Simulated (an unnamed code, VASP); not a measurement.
## CsI in VASP and in the unnamed code

```
CELL_PARAMETERS angstrom
4.60808 0.00000 0.00000
0.00000 4.60808 0.00000
0.00000 0.00000 4.60808
ATOMIC_POSITIONS crystal
Cs 0.00000 0.00000 0.00000
I 0.50000 0.50000 0.50000
```

Alike in both runs: task single point; functional HF; k mesh 4 × 4 × 4; no spin polarisation.

|  | VASP | unnamed code |
| --- | --- | --- |
| version | VASP 6.6.1 | unnamed code |
| potentials or method | VASP PAW PBE potentials, release 64 (Cs_sv, I) | plane waves, PAW |
| plane-wave cutoff (eV) | 400 | 420 |
| occupations | gaussian, width 0.01 eV | fixed |
| valence electrons in the cell | 16 | 26 |

|  | VASP | unnamed code | unnamed code less VASP |
| --- | --- | --- | --- |
| gap on the k mesh at the Fermi level (eV) | 10.89 | 10.84 | -0.053 |
| pressure (GPa) | 2.0 | 2.3 | +0.29 |

VASP's potentials were made for PBE, not for HF. VASP's potentials hold 16 valence electrons a cell and the unnamed code's 26, so a difference there can come from the potentials and not from the codes. The unnamed code's warnings: stress exchange threshold loose, stress scf threshold loose.

Spin-orbit coupling is off throughout.

How long it took:

|  | VASP | unnamed code |
| --- | --- | --- |
| wall time | not given | 51 s |
| run on | 1 core | 2 threads |
| processor | Intel Xeon Platinum 8488C (Sapphire Rapids) | Arm Neoverse V1 |
| launch command | `mpirun -np 1 vasp_std > vasp.out` | `dft run input.yaml --threads 2 --pin off --max-ram 2211MiB --backend cpu --events-out ev --progress --plain --runs-dir out` |

Each time is that of a single run on a host shared with other jobs, which can slow it. A time includes anything else that the run computed. The unnamed code was a development build. These times show the scale of the cost.
